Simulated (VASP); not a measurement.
**CoSi: single point with r2SCAN**

CoSi:

```
Co Si
1.0
     4.38265    0.00000    0.00000
     0.00000    4.38265    0.00000
     0.00000    0.00000    4.38265
Co Si
4 4
Direct
  0.85431 0.64569 0.35431
  0.64569 0.35431 0.85431
  0.35431 0.85431 0.64569
  0.14569 0.14569 0.14569
  0.15639 0.34361 0.65639
  0.34361 0.65639 0.15639
  0.65639 0.15639 0.34361
  0.84361 0.84361 0.84361
```

```
Program             : VASP 6.6.1
Task                : single point
Functional          : r2SCAN
Potentials or basis : VASP PAW PBE potentials, release 64 (Co, Si)
Cutoff              : 660 eV
k mesh              : 8 × 8 × 8
Occupations         : gaussian, width 0.1 eV
Spin                : no spin polarisation
```

```yaml
Pressure: 0.1 GPa
Largest_force: 0.005 eV/Å
Band_gap_on_the_k_mesh: zero (bands 26 and 27 overlap by 0.21 eV)
```

Forces on the atoms (eV/Å):
```
Co  -0.003  0.003 -0.003
Co   0.003 -0.003 -0.003
Co  -0.003 -0.003  0.003
Co   0.003  0.003  0.003
Si  -0.002  0.002 -0.002
Si   0.002 -0.002 -0.002
Si  -0.002 -0.002  0.002
Si   0.002  0.002  0.002
```

Levels at points of the mesh, in eV from the Fermi level:
```csv
k point,band 22,band 23,band 24,band 25,band 26,band 27,band 28,band 29,band 30,band 31
"(0.00, 0.00, 0.00)",-1.05,-0.90,-0.90,-0.03,-0.03,-0.03,2.84,2.84,2.84,3.12
"(0.50, 0.00, 0.00)",-1.18,-0.74,-0.74,-0.54,-0.54,1.07,1.07,1.69,1.69,4.58
"(0.50, 0.50, 0.00)",-1.64,-1.13,-1.13,-0.07,-0.07,0.66,0.66,2.26,2.26,2.73
"(0.50, 0.50, 0.50)",-1.37,-1.37,-1.37,-0.23,-0.23,-0.23,-0.23,6.07,6.07,6.07
```

It took 21 min on 1 thread of AMD EPYC 9755 128-Core Processor (shared host), peak memory 0.31 GiB.

Caveat: the PAW data sets were made with another functional, which shifts forces and pressure a little. Spin polarisation is off, so any magnetic state and its effect on volume and gap are missing.
